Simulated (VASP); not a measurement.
# BAs in VASP: single point with PBE+D3(BJ)

Aim: the single point of BAs with PBE+D3(BJ).

Program: VASP 6.6.1. These are calculated values, not measurements. Logs are shortened: lines on timing, memory, paths and dates and some standing lists are left out, and cuts for length are marked.

## (1) The cell of the first run

The cell holds a slab with vacuum, 4 atoms: a = 3.375 Å, b = 3.375 Å, c = 17.500 Å, α = 90.00°, β = 90.00°, γ = 120.00°.

## (2) Single point, PBE+D3(BJ)

The input, INCAR:

```
PREC     = Accurate       # precision mode
ENCUT    = 420            # plane-wave cutoff, eV
EDIFF    = 1E-6           # SCF threshold, eV
ISMEAR   = 0              # smearing method
SIGMA    = 0.05           # smearing width, eV
LREAL    = F              # projectors in reciprocal space
LASPH    = T              # aspherical terms in the spheres
NELM     = 120            # most SCF steps
ALGO     = Normal         # electronic algorithm
ISIF     = 2              # what is computed and relaxed
LWAVE    = F              # write WAVECAR
LCHARG   = F              # write CHGCAR
LDIPOL   = T            
IDIPOL   = 3            
DIPOL    = 0.5 0.5 0.367
GGA      = PE             # functional
IVDW     = 12             # dispersion correction
NBANDS   = 16             # bands
GGA_COMPAT= F            
NELMDL   = -8
```

The input, KPOINTS:

```
Automatic mesh
0
Gamma
  9 9 1
```

The input, POSCAR:

```
BAs
1.0
    3.3752581874      0.0000000000      0.0000000000
   -1.6876290937      2.9230593346      0.0000000000
    0.0000000000      0.0000000000     17.5000000000
B As
2 2
Direct
    0.3333333333      0.6666666667      0.2571428571
    0.3333333333      1.0000000000      0.4760032989
    0.6666666667      0.3333333333      0.2577487718
    0.6666666667      0.6666666667      0.4753971353
```

Potentials or basis: VASP PAW PBE potentials, release 64 (B, As).

Launch:

```bash
cat potpaw_PBE.64/B/POTCAR potpaw_PBE.64/As/POTCAR > POTCAR
mpirun -np 1 vasp_std > vasp.out
```

OUTCAR:

```text
PREC = Accurate
   ENCUT = 420
   EDIFF = 1E-6
   ISMEAR = 0
   LREAL = F
   LASPH = T
   NELM = 120
   ISIF = 2
   GGA = PE
   IVDW = 12
   NELMDL = -8
 IVDW          = 12

 ion  position               nearest neighbor table
   1  0.333  0.667  0.257-   3 1.95   3 1.95   3 1.95
   2  0.333  0.000  0.476-   4 1.95   4 1.95   4 1.95
   3  0.667  0.333  0.258-   1 1.95   1 1.95   1 1.95
   4  0.667  0.667  0.475-   2 1.95   2 1.95   2 1.95

  LATTYP: Found a hexagonal cell.
 ALAT       =     3.3752581874
 C/A-ratio  =     5.1847885490

  Lattice vectors:

 A1 = (   3.3752581874,   0.0000000000,   0.0000000000)
 A2 = (  -1.6876290937,   2.9230593346,   0.0000000000)
 A3 = (   0.0000000000,   0.0000000000,  17.5000000000)

Analysis of symmetry for initial positions (statically):
=====================================================================
 Subroutine PRICEL returns:
 Original cell was already a primitive cell.

 Routine SETGRP: Setting up the symmetry group for a
 hexagonal supercell.

 Subroutine GETGRP returns: Found  2 space group operations
 (whereof  1 operations were pure point group operations)
 out of a pool of 24 trial point group operations.

The static configuration has the point symmetry C_1 .
 The point group associated with its full space group is C_2 .

Analysis of symmetry for dynamics (positions and initial velocities):
=====================================================================
 Subroutine PRICEL returns:
 Original cell was already a primitive cell.

 Routine SETGRP: Setting up the symmetry group for a
 hexagonal supercell.

 Subroutine GETGRP returns: Found  2 space group operations
 (whereof  1 operations were pure point group operations)
 out of a pool of 24 trial point group operations.

The dynamic configuration has the point symmetry C_1 .
 The point group associated with its full space group is C_2 .

 Subroutine INISYM returns: Found  2 space group operations
 (whereof  1 operations are pure point group operations),
 and found     1 'primitive' translations

----------------------------------------------------------------------------------------

                                     Primitive cell

  volume of cell :     172.6564

  direct lattice vectors                    reciprocal lattice vectors
     3.375258187  0.000000000  0.000000000     0.296273631  0.171053661  0.000000000
[... 98 lines left out ...]
   TEBEG  =    0.0;   TEEND  =   0.0 temperature during run
   PSTRESS=    0.0 pullay stress
   NELECT =      16.0000    total number of electrons
   NUPDOWN=      -1.0000    fix difference up-down
   EMIN   =  10.00;   EMAX   =-10.00  energy-range for DOS
   EFERMI =   0.00;   METHOD = LEGACY
   ISMEAR =     0;   SIGMA  =   0.05  broadening in eV -4-tet -1-fermi 0-gaus
   EFERMI_NEDOS =   21; number of points for ismear=-14 and -15
   IALGO  =     38    algorithm
   IMIX   =      4    mixing-type and parameters
     AMIX     =   0.40;   BMIX     =  1.00
     AMIX_MAG =   1.60;   BMIX_MAG =  1.00
  volume/ion in A,a.u.               =      43.16       291.29
  Fermi-wavevector in a.u.,A,eV,Ry     =   0.740833  1.399972  7.467343  0.548834
  Thomas-Fermi vector in A             =   1.835330
   LORBIT       =      0    0 simple, 1 ext, 2 COOP (PROOUT), +10 PAW based schemes
   GGA     = PE    functional components
   LHFCALC =     F    Hartree Fock is set to
   AEXX    =    0.0000 exact exchange contribution
   IVDW    =    12    specifies the selected vdW correction
   LEPSILON=     F    determine dielectric tensor
   LRPA    =     F    only Hartree local field effects (RPA)
 non-spin polarized calculation
 Gauss-broadening in eV      SIGMA  =   0.05
  energy-cutoff  :      420.00
  volume of cell :      172.66
 maximum number of plane-waves:      3407
   NGX = 11   NGY = 11   NGZ = 59

 dipolmoment           0.000000      0.000000     -0.000005 electrons x Angstroem

 number of electron      16.0000000 magnetization

 dipolmoment           0.000000      0.000000      0.000025 electrons x Angstroem

 Free energy of the ion-electron system (eV)
  ---------------------------------------------------
  ext. energy  EPLUGINS =         0.00000000
  ---------------------------------------------------
  free energy    TOTEN  =       -21.24452697 eV

  energy without entropy =      -21.24452697  energy(sigma->0) =      -21.24452697

 E-fermi :  -1.1943     XC(G=0):  -4.4037

 val. band max:       -1.4251008575   @ k =   0.3333   0.3333   0.0000
 cond. band min:      -0.8952738648   @ k =   0.3333   0.3333   0.0000
 fundamental gap:      0.5298269927
 Fermi energy:        -1.1943040321

 k-point     1 :       0.0000    0.0000    0.0000
  band No.  band energies     occupation
      1     -15.4901      2.00000
      2     -15.3282      2.00000
      3      -6.0667      2.00000
      4      -4.9273      2.00000
      5      -3.0863      2.00000
      6      -3.0799      2.00000
[... 433 lines left out ...]
      3      -9.3873      2.00000
      4      -9.3138      2.00000
      5      -6.9777      2.00000
      6      -6.8999      2.00000
[... 8 lines left out ...]
     15       5.9145      0.00000
     16       6.6627      0.00000

 [... further k-points ...]

------------------------ aborting loop because EDIFF is reached ----------------------------------------

 vacuum level on the upper side and lower side of the slab       (xc-potential included)        -0.139        -0.139

 Edisp (eV)   -0.72344

 E8    (eV) :    -0.2960

  FORCE on cell =-STRESS in cart. coord.  units (eV):
  Direction    XX          YY          ZZ          XY          YZ          ZX
  --------------------------------------------------------------------------------------
  -------------------------------------------------------------------------------------
  Total       0.10672     0.17214    -0.02177    -0.05666     0.16849    -0.09728
  in kB       0.99029     1.59740    -0.20200    -0.52578     1.56352    -0.90270
  external pressure =        0.80 kB  Pullay stress =        0.00 kB

 VOLUME and BASIS-vectors are now :
 -----------------------------------------------------------------------------
  energy-cutoff  :      420.00
  volume of cell :      172.66
      direct lattice vectors                 reciprocal lattice vectors
     3.375258187  0.000000000  0.000000000     0.296273631  0.171053661  0.000000000
    -1.687629094  2.923059335  0.000000000     0.000000000  0.342107322  0.000000000
     0.000000000  0.000000000 17.500000000     0.000000000  0.000000000  0.057142857

 POSITION                                       TOTAL-FORCE (eV/Angst)
 -----------------------------------------------------------------------------------
     -0.00000      1.94871      4.50000        -0.022454      0.043323     -0.000909
      1.12509      0.00000      8.33006         0.026292     -0.041107      0.000909
      1.68763      0.97435      4.51060         0.048124     -0.087785      0.000902
      1.12509      1.94871      8.31945        -0.051962      0.085569     -0.000902
 -----------------------------------------------------------------------------------
    total drift:                                0.000013      0.000005      0.002370

  FREE ENERGIE OF THE ION-ELECTRON SYSTEM (eV)
  ---------------------------------------------------
  free  energy   TOTEN  =       -21.9679709331 eV

  energy  without entropy=      -21.9679709331  energy(sigma->0) =      -21.96797093

 vacuum level on the upper side and lower side of the slab         3.292         3.292
```

OSZICAR:

```text
N       E                     dE             d eps       ncg     rms          rms(c)
DAV:   1     0.734682068895E+02    0.73468E+02   -0.48002E+03   800   0.628E+02
DAV:   2    -0.153655008896E+02   -0.88834E+02   -0.78753E+02  1096   0.131E+02
DAV:   3    -0.224804368601E+02   -0.71149E+01   -0.70246E+01  1056   0.433E+01
[... 14 lines left out ...]
DAV:  18    -0.212444338521E+02   -0.20924E-03   -0.17085E-05  1024   0.166E-02    0.401E-03
DAV:  19    -0.212445054691E+02   -0.71617E-04   -0.65767E-06  1016   0.922E-03    0.624E-03
DAV:  20    -0.212445185553E+02   -0.13086E-04   -0.70458E-07   976   0.326E-03    0.653E-04
DAV:  21    -0.212445266091E+02   -0.80539E-05   -0.72273E-07   904   0.247E-03    0.132E-03
DAV:  22    -0.212445269713E+02   -0.36216E-06   -0.18975E-08   936   0.696E-04
   1 F= -.21967971E+02 E0= -.21967971E+02  d E =-.388583E-12
```

Wall time 55 s (1 thread of Intel Xeon 8481C, shared host); peak memory 0.26 GiB.

What came out:

```
Free energy                : -21.9680 eV
Largest force              : 0.100 eV/Å
Band gap on the k mesh     : 0.53 eV
Dispersion energy per atom : -0.181 eV
```

Forces in eV/Å, atoms in the order of the input:
```
B   -0.022  0.043 -0.001
B    0.026 -0.041  0.001
As   0.048 -0.088  0.001
As  -0.052  0.086 -0.001
```

Caveat: semilocal functionals underestimate gaps, and a narrow one can read as zero.
